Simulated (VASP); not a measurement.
**LiH: single point with PBE**

The system is LiH.

```xyz
2
Lattice="0.0000 2.0043 2.0043 2.0043 0.0000 2.0043 2.0043 2.0043 0.0000" Properties=species:S:1:pos:R:3 pbc="T T T"
Li    0.0000    0.0000    0.0000
H     2.0043    2.0043    2.0043
```

```
Program             : VASP 6.6.1
Task                : single point
Functional          : PBE
Potentials or basis : VASP PAW PBE potentials, release 64 (Li_sv, H)
Cutoff              : 520 eV
k mesh              : 10 × 10 × 10
Occupations         : gaussian, width 0.02 eV
Spin                : no spin polarisation
```

```
Band gap on the k mesh : 2.98 eV, direct
```

Levels at points of the mesh, in eV from the valence-band top:
```
           k point  band 1  band 2  band 3  band 4  band 5  band 6
(0.00, 0.00, 0.00)  -44.29   -5.43   16.10   17.89   17.89   17.89
(0.50, 0.00, 0.00)  -44.24   -2.63    4.92   13.66   16.50   16.50
(0.50, 0.50, 0.00)  -44.23    0.00    2.98   10.81   10.81   13.98
```

Run time: 6.9 s on 1 thread of AMD EPYC 7R43 64-Core Processor (Zen 3), on a shared host, peak memory 0.09 GiB.

 A k mesh can miss the band edges.
